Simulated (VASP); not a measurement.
# TiN (Fm-3m) in VASP: single point with PBEsol+U

Aim: the single point of TiN with PBEsol+U.

All numbers are computed with VASP 6.6.1; they aren't measurements. Logs are shortened: lines on timing, memory, paths and dates and some standing lists are left out, and cuts for length are marked.

**1. The cell of the first run**

Symmetry: Fm-3m, No. 225, cubic system. The conventional cell has a = 4.241 Å, b = 4.241 Å, c = 4.241 Å, α = 90.00°, β = 90.00°, γ = 90.00°. Ti (site symmetry m-3m) has 6 N at 2.12 Å within 2.8 Å. N (site symmetry m-3m) has 6 Ti at 2.12 Å within 2.8 Å.

**2. Single point, PBEsol+U, collinear spin**

INCAR reads:

```
SYSTEM = TiN
  PREC = Accurate
  ENCUT = 600
  EDIFF = 1E-6
  ISMEAR = -1
  SIGMA = 5E-4
  LREAL = .False.
  LASPH = .True.
  NELM = 200
  ALGO = Normal
  ISIF = 2
  LWAVE = .False.
  LCHARG = .True.
  ISPIN = 2
  MAGMOM = 1 0
  LORBIT = 11
  LMAXMIX = 4
  LDAU = .True.
  LDAUTYPE = 2
  LDAUL = 2 -1
  LDAUU = 3 0
  LDAUJ = 0 0
  LDAUPRINT = 1
  GGA = PS
  LELF = .True.
  LVHAR = .True.
  NBANDS = 20
  GGA_COMPAT = .False.
```

KPOINTS reads:

```
regular mesh
0
Gamma
  8 8 8
  0 0 0
```

POSCAR reads:

```
TiN
1.0
    0.0000000000      2.1205000000      2.1205000000
    2.1205000000      0.0000000000      2.1205000000
    2.1205000000      2.1205000000      0.0000000000
Ti N
1 1
Direct
    0.0000000000      0.0000000000      0.0000000000
    0.5000000000      0.5000000000      0.5000000000
```

Potentials or basis: VASP PAW PBE potentials, release 64 (Ti_sv, N).

The run is started by

```sh
$ cat potpaw_PBE.64/Ti_sv/POTCAR potpaw_PBE.64/N/POTCAR > POTCAR
$ mpirun -np 1 vasp_std > vasp.out
```

OUTCAR:

```text
SYSTEM = TiN
   PREC = Accurate
   ENCUT = 600
   EDIFF = 1E-6
   ISMEAR = -1
   LREAL = .False.
   LASPH = .True.
   NELM = 200
   ISIF = 2
   ISPIN = 2
   LORBIT = 11
   GGA = PS

 ion  position               nearest neighbor table
   1  0.000  0.000  0.000-   2 2.12   2 2.12   2 2.12   2 2.12   2 2.12   2 2.12
   2  0.500  0.500  0.500-   1 2.12   1 2.12   1 2.12   1 2.12   1 2.12   1 2.12

  LATTYP: Found a face centered cubic cell.
 ALAT       =     4.2410000000

  Lattice vectors:

 A1 = (   0.0000000000,   2.1205000000,   2.1205000000)
 A2 = (   2.1205000000,   0.0000000000,   2.1205000000)
 A3 = (   2.1205000000,   2.1205000000,   0.0000000000)

Analysis of symmetry for initial positions (statically):
=====================================================================
 Subroutine PRICEL returns:
 Original cell was already a primitive cell.

 Routine SETGRP: Setting up the symmetry group for a
 face centered cubic supercell.

 Subroutine GETGRP returns: Found 48 space group operations
 (whereof 48 operations were pure point group operations)
 out of a pool of 48 trial point group operations.

The static configuration has the point symmetry O_h .

Analysis of symmetry for dynamics (positions and initial velocities):
=====================================================================
 Subroutine PRICEL returns:
 Original cell was already a primitive cell.

 Routine SETGRP: Setting up the symmetry group for a
 face centered cubic supercell.

 Subroutine GETGRP returns: Found 48 space group operations
 (whereof 48 operations were pure point group operations)
 out of a pool of 48 trial point group operations.

The dynamic configuration has the point symmetry O_h .

Analysis of structural, dynamic, and magnetic symmetry:
=====================================================================
 Subroutine PRICEL returns:
 Original cell was already a primitive cell.

 Routine SETGRP: Setting up the symmetry group for a
 face centered cubic supercell.

 Subroutine GETGRP returns: Found 48 space group operations
 (whereof 48 operations were pure point group operations)
 out of a pool of 48 trial point group operations.

The overall configuration has the point symmetry O_h .

 Subroutine INISYM returns: Found 48 space group operations
 (whereof 48 operations are pure point group operations),
 and found     1 'primitive' translations

----------------------------------------------------------------------------------------

                                     Primitive cell

  volume of cell :      19.0697

  direct lattice vectors                    reciprocal lattice vectors
     0.000000000  2.120500000  2.120500000    -0.235793445  0.235793445  0.235793445
     2.120500000  0.000000000  2.120500000     0.235793445 -0.235793445  0.235793445
     2.120500000  2.120500000  0.000000000     0.235793445  0.235793445 -0.235793445

  length of vectors
     2.998839859  2.998839859  2.998839859     0.408406227  0.408406227  0.408406227

  position of ions in fractional coordinates (direct lattice)
     0.000000000  0.000000000  0.000000000
     0.500000000  0.500000000  0.500000000

  ion indices of the primitive-cell ions
   primitive index   ion index
                 1           1
                 2           2

----------------------------------------------------------------------------------------

 KPOINTS: regular mesh

Automatic generation of k-mesh.
 Grid dimensions read from file:
 generate k-points for:    8    8    8

 Generating k-lattice:

[... 63 lines left out ...]
   EDIFFG = 0.1E-04   stopping-criterion for IOM
   NSW    =      0    number of steps for IOM
   IBRION =     -1    ionic relax: 0-MD 1-quasi-New 2-CG
   NFREE  =      0    steps in history (QN), initial steepest desc. (CG)
   ISIF   =      2    stress and relaxation
   ISYM   =      2    0-nonsym 1-usesym 2-fastsym
   POTIM  = 0.5000    time-step for ionic-motion
   TEBEG  =    0.0;   TEEND  =   0.0 temperature during run
   PSTRESS=    0.0 pullay stress
   NELECT =      17.0000    total number of electrons
   NUPDOWN=      -1.0000    fix difference up-down
   EMIN   =  10.00;   EMAX   =-10.00  energy-range for DOS
   EFERMI =   0.00;   METHOD = LEGACY
   ISMEAR =    -1;   SIGMA  =   0.00  broadening in eV -4-tet -1-fermi 0-gaus
   EFERMI_NEDOS =   21; number of points for ismear=-14 and -15
   IALGO  =     38    algorithm
   IMIX   =      4    mixing-type and parameters
     AMIX     =   0.40;   BMIX     =  1.00
     AMIX_MAG =   1.60;   BMIX_MAG =  1.00
  volume/ion in A,a.u.               =       9.53        64.34
  Fermi-wavevector in a.u.,A,eV,Ry     =   1.575589  2.977431 33.776188  2.482480
  Thomas-Fermi vector in A             =   2.676550
   LORBIT       =     11    0 simple, 1 ext, 2 COOP (PROOUT), +10 PAW based schemes
 LDA+U is selected, type is set to LDAUTYPE =  2
   angular momentum for each species LDAUL =     2   -1
   U (eV)           for each species LDAUU =   3.0  0.0
   J (eV)           for each species LDAUJ =   0.0  0.0
   GGA     = PS    functional components
   LHFCALC =     F    Hartree Fock is set to
   AEXX    =    0.0000 exact exchange contribution
   IVDW    =     0    specifies the selected vdW correction
   LEPSILON=     F    determine dielectric tensor
   LRPA    =     F    only Hartree local field effects (RPA)
 spin polarized calculation
  energy-cutoff  :      600.00
  volume of cell :       19.07
 maximum number of plane-waves:       652
   NGX = 11   NGY = 11   NGZ = 11

 number of electron      17.0000001 magnetization      -0.0255115

atom =   1  type =  1  l = 2

 onsite density matrix

spin component  1

  0.2058 -0.0000 -0.0000  0.0000 -0.0000
 -0.0000  0.2058 -0.0000 -0.0000 -0.0000
 -0.0000 -0.0000  0.2019 -0.0000 -0.0000
  0.0000 -0.0000 -0.0000  0.2058  0.0000
 -0.0000 -0.0000 -0.0000  0.0000  0.2019

spin component  2

  0.1643 -0.0000 -0.0000  0.0000 -0.0000
 -0.0000  0.1643 -0.0000 -0.0000 -0.0000
 -0.0000 -0.0000  0.1991 -0.0000 -0.0000
  0.0000 -0.0000 -0.0000  0.1643  0.0000
 -0.0000 -0.0000 -0.0000  0.0000  0.1991

 occupancies and eigenvectors

  o =  0.1643  v =  0.0000  0.0000  0.0000  0.0000  0.0000  1.0000  0.0000  0.0000  0.0000  0.0000      0.0000  0.0000  0.0000  0.0000  0.0000  0.0000  0.0000  0.0000  0.0000  0.0000
  o =  0.1643  v =  0.0000  0.0000  0.0000  0.0000  0.0000  0.0000 -0.4582  0.0000  0.8889 -0.0000      0.0000  0.0000  0.0000  0.0000  0.0000  0.0000  0.0000  0.0000  0.0000  0.0000
  o =  0.1643  v =  0.0000  0.0000  0.0000  0.0000  0.0000  0.0000 -0.8889 -0.0000 -0.4582  0.0000      0.0000  0.0000  0.0000  0.0000  0.0000  0.0000  0.0000  0.0000  0.0000  0.0000
  o =  0.1991  v =  0.0000  0.0000  0.0000  0.0000  0.0000  0.0000 -0.0000  1.0000 -0.0000  0.0037      0.0000  0.0000  0.0000  0.0000  0.0000  0.0000  0.0000  0.0000  0.0000  0.0000
  o =  0.1991  v =  0.0000  0.0000  0.0000  0.0000  0.0000  0.0000 -0.0000  0.0037 -0.0000 -1.0000      0.0000  0.0000  0.0000  0.0000  0.0000  0.0000  0.0000  0.0000  0.0000  0.0000
  o =  0.2019  v =  0.0000 -0.0000 -1.0000  0.0000 -0.0031  0.0000  0.0000  0.0000  0.0000  0.0000      0.0000  0.0000  0.0000  0.0000  0.0000  0.0000  0.0000  0.0000  0.0000  0.0000
  o =  0.2019  v =  0.0000  0.0000 -0.0031  0.0000  1.0000  0.0000  0.0000  0.0000  0.0000  0.0000      0.0000  0.0000  0.0000  0.0000  0.0000  0.0000  0.0000  0.0000  0.0000  0.0000
  o =  0.2058  v =  0.0000 -0.7643  0.0000 -0.6449  0.0000  0.0000  0.0000  0.0000  0.0000  0.0000      0.0000  0.0000  0.0000  0.0000  0.0000  0.0000  0.0000  0.0000  0.0000  0.0000
  o =  0.2058  v =  0.0000 -0.6449  0.0000  0.7643 -0.0000  0.0000  0.0000  0.0000  0.0000  0.0000      0.0000  0.0000  0.0000  0.0000  0.0000  0.0000  0.0000  0.0000  0.0000  0.0000
  o =  0.2058  v =  1.0000  0.0000  0.0000  0.0000  0.0000  0.0000  0.0000  0.0000  0.0000  0.0000      0.0000  0.0000  0.0000  0.0000  0.0000  0.0000  0.0000  0.0000  0.0000  0.0000

 number of electron      17.0000002 magnetization       0.1719381

 Free energy of the ion-electron system (eV)
  ---------------------------------------------------
  ext. energy  EPLUGINS =         0.00000000
  ---------------------------------------------------
  free energy    TOTEN  =       -18.39633586 eV

  energy without entropy =      -18.39632840  energy(sigma->0) =      -18.39633213

 E-fermi :  11.8246     XC(G=0): -13.2341

 val. band max:       11.7173744475   @ k =   0.1250   0.0000   0.0000
 cond. band min:      11.8249875086   @ k =  -0.1250   0.1250   0.0000
 fundamental gap:      0.1076130612
 Fermi energy:        11.8246409350

 spin component 1

 k-point     1 :       0.0000    0.0000    0.0000
  band No.  band energies     occupation
      1     -46.7323      1.00000
      2     -22.7930      1.00000
      3     -22.7930      1.00000
      4     -22.7930      1.00000
      5      -5.5924      1.00000
      6       9.5047      1.00000
[... 1097 lines left out ...]
     19      34.7070      0.00000
     20      38.6651      0.00000

 [... further k-points ...]

------------------------ aborting loop because EDIFF is reached ----------------------------------------

  FORCE on cell =-STRESS in cart. coord.  units (eV):
  Direction    XX          YY          ZZ          XY          YZ          ZX
  --------------------------------------------------------------------------------------
  -------------------------------------------------------------------------------------
  Total        0.2950470      0.2950470      0.2950470     -0.0000000     -0.0000000     -0.0000000
  in kB       24.7888847     24.7888847     24.7888847     -0.0000000     -0.0000000     -0.0000000
  external PRESSURE =      24.7888847 kB  Pullay stress =       0.0000000 kB

 VOLUME and BASIS-vectors are now :
 -----------------------------------------------------------------------------
  energy-cutoff  :      600.00
  volume of cell :       19.07
      direct lattice vectors                 reciprocal lattice vectors
     0.000000000  2.120500000  2.120500000    -0.235793445  0.235793445  0.235793445
     2.120500000  0.000000000  2.120500000     0.235793445 -0.235793445  0.235793445
     2.120500000  2.120500000  0.000000000     0.235793445  0.235793445 -0.235793445

 POSITION                                       TOTAL-FORCE (eV/Angst)
 -----------------------------------------------------------------------------------
      0.00000      0.00000      0.00000         0.000000      0.000000      0.000000
      2.12050      2.12050      2.12050        -0.000000     -0.000000     -0.000000
 -----------------------------------------------------------------------------------
    total drift:                                0.000000     -0.000000     -0.000000

  FREE ENERGIE OF THE ION-ELECTRON SYSTEM (eV)
  ---------------------------------------------------
  free  energy   TOTEN  =       -18.3963358601 eV

  energy  without entropy=      -18.3963284010  energy(sigma->0) =      -18.39633213

 total charge

# of ion       s       p       d       tot
------------------------------------------
    1        2.194   6.245   1.883  10.322
    2        1.234   2.510   0.000   3.744
--------------------------------------------------
tot          3.428   8.754   1.883  14.066

 magnetization (x)

# of ion       s       p       d       tot
------------------------------------------
    1        0.001   0.001   0.129   0.131
    2        0.000   0.007   0.000   0.007
--------------------------------------------------
tot          0.001   0.008   0.129   0.139
```

Wall time 30 s (1 thread of Intel Xeon 8481C, shared host); peak memory 0.16 GiB.

Results:

```
Free energy                                           : -18.3963 eV
Pressure                                              : 2.5 GPa
Net moment                                            : 0.17 μB per cell
Site moments                                          : Ti +0.13; N +0.01 μB
Valence electrons inside the program's atomic spheres : Ti 10.32; N 3.74
```

Levels at points of the mesh, in eV from the Fermi level:
Spin up:
```csv
k point,band 7,band 8,band 9,band 10,band 11,band 12
"(0.00, 0.00, 0.00)",-2.32,-2.32,-0.71,-0.71,-0.71,0.57
"(0.50, 0.00, 0.00)",-5.64,-5.64,1.65,1.65,2.26,5.45
"(0.50, 0.50, 0.00)",-3.56,-3.56,-3.26,1.66,2.36,2.36
```
Spin down:
| k point | band 5 | band 6 | band 7 | band 8 | band 9 | band 10 | band 11 | band 12 |
| --- | --- | --- | --- | --- | --- | --- | --- | --- |
| (0.00, 0.00, 0.00) | -17.38 | -2.30 | -2.30 | -2.30 | -0.46 | -0.46 | -0.46 | 0.66 |
| (0.50, 0.00, 0.00) | -14.85 | -8.38 | -5.58 | -5.58 | 1.91 | 1.91 | 2.49 | 5.55 |
| (0.50, 0.50, 0.00) | -15.82 | -6.22 | -3.53 | -3.53 | -3.03 | 1.74 | 2.65 | 2.65 |

Eigenvalues of the final occupation matrices:
```tsv
site	spin	trace	eigenvalues
site 1 d	1	1.02	0.20 0.20 0.21 0.21 0.21
site 1 d	2	0.89	0.16 0.16 0.16 0.20 0.20
```

Caveat: a moment this small can come from the mesh or the smearing; the PAW data sets were made with another functional, which shifts forces and pressure a little.
